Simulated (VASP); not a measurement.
A run of VASP 6.6.1 is set up as follows.

File POSCAR:

```
MgO
1.0
    3.2882172281      0.0000000000      0.0000000000
   -1.6441086140      2.8476796527      0.0000000000
    0.0000000000      0.0000000000      4.9840226120
Mg O
2 2
Direct
    0.3333333333      0.6666666667     -0.0114163355
    0.6666666667      0.3333333333      0.4885836645
    0.3333333333      0.6666666667      0.3864163355
    0.6666666667      0.3333333333      0.8864163355
```

INCAR.step1

```
PREC = Accurate ; ENCUT = 520
EDIFF = 1E-5 ; ISMEAR = 0
SIGMA = 0.01 ; LREAL = False
LASPH = True ; NELM = 100
ALGO = Normal ; ISIF = 2
LWAVE = True ; LCHARG = False
GGA = PE ; NBANDS = 16
```

File INCAR.step2:

```
PREC = Accurate ; ENCUT = 520
EDIFF = 1E-7 ; ISMEAR = 0
SIGMA = 0.01 ; LREAL = False
LASPH = True ; NELM = 100
ALGO = Normal ; ISIF = 2
LWAVE = False ; LCHARG = False
GGA = PE ; LHFCALC = True
HFSCREEN = 0.2079 ; PRECFOCK = Normal
ISTART = 1 ; NBANDS = 16
```

The input KPOINTS:

```
regular mesh
0
Gamma
  6 6 4
```

Potentials or basis: VASP PAW PBE potentials, release 64 (Mg, O).

Launch:

```sh
$ cat potpaw_PBE.64/Mg/POTCAR potpaw_PBE.64/O/POTCAR > POTCAR
$ cp INCAR.step1 INCAR
$ mpirun -np 1 vasp_std > vasp.out
$ cp INCAR.step2 INCAR
$ mpirun -np 1 vasp_std > vasp.out
```

Predict the band gap on the k mesh.

5.15 eV.

Predict the pressure.

1.0 GPa.

Stress tensor (GPa, compression positive):
```
0.90 0.00 0.00
0.00 0.90 0.00
0.00 0.00 1.27
```

Caveat: the cell differs from its parent crystal (uniaxial z strain -1.0%); the structure was generated, so it needn't be the stable form of MgO; the PAW data sets were made with another functional, which shifts forces and pressure a little.

Cost: the HSE06 single point behind this (4 atoms in its input) needed 21 min of wall time on one MPI rank of Intel Xeon 6975P-C (Granite Rapids). The host was shared with other jobs, which can slow a run.
